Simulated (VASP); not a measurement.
Set up this calculation in VASP 6.6.1, as the native input.

```yaml
Task: single point
Functional: LDA
Potentials_or_basis: VASP PAW LDA potentials, release 64 (Ce)
Cutoff: 500 eV
k_mesh: 12 × 12 × 12
Occupations: methfessel-paxton, width 0.1 eV
Spin: collinear spin, ferromagnetic start
Starting_moments: "[1.0] μB"
Dipole_correction: no
Further_INCAR_settings: ALGO = Normal; EDIFF = 1e-06; NBANDS = 16
```

The structure of Ce lies in POSCAR:

```
Ce
1.0
    0.0000000000      2.2611878689      2.2611878689
    2.2611878689      0.0000000000      2.2611878689
    2.2611878689      2.2611878689      0.0000000000
Ce
1
Direct
    0.0000000000      0.0000000000      0.0000000000
```

These files were run (other wordings do the same):

INCAR

```
SYSTEM = Ce
PREC = Accurate ; ENCUT = 500
EDIFF = 1E-6 ; ISMEAR = 1
SIGMA = 0.1 ; LREAL = .FALSE.
LASPH = .TRUE. ; NELM = 200
ALGO = Normal ; ISIF = 2
LWAVE = .FALSE. ; LCHARG = .TRUE.
ISPIN = 2 ; MAGMOM = 1
LORBIT = 11 ; LMAXMIX = 6
LELF = .TRUE. ; LVHAR = .TRUE.
NBANDS = 16 ; GGA_COMPAT = .FALSE.
```

KPOINTS

```
regular mesh
0
G
  12 12 12
  0 0 0
```

Potentials or basis: VASP PAW LDA potentials, release 64 (Ce).

The run is started by

```sh
$ cat potpaw_LDA.64/Ce/POTCAR > POTCAR
$ mpirun -np 1 vasp_std > vasp.out
```

It gave:

```yaml
Pressure: -0.6 GPa
Band_gap_on_the_k_mesh: zero (filled and empty bands overlap)
Net_moment: 0.00 μB per cell
Valence_electrons_inside_the_program's_atomic_spheres: Ce 10.15
```

Caveat: the magnetic or orbital state may not be the lowest; the moments typed at the start vanished in this run; spin-orbit coupling is left out, which moves the levels of the heavy elements; semilocal functionals describe open f shells poorly, which spoils levels, moments and volumes.

It took 32 s on 1 thread of Intel(R) Xeon(R) Processor (Emerald Rapids), with other jobs on the host, peak memory 0.17 GiB.
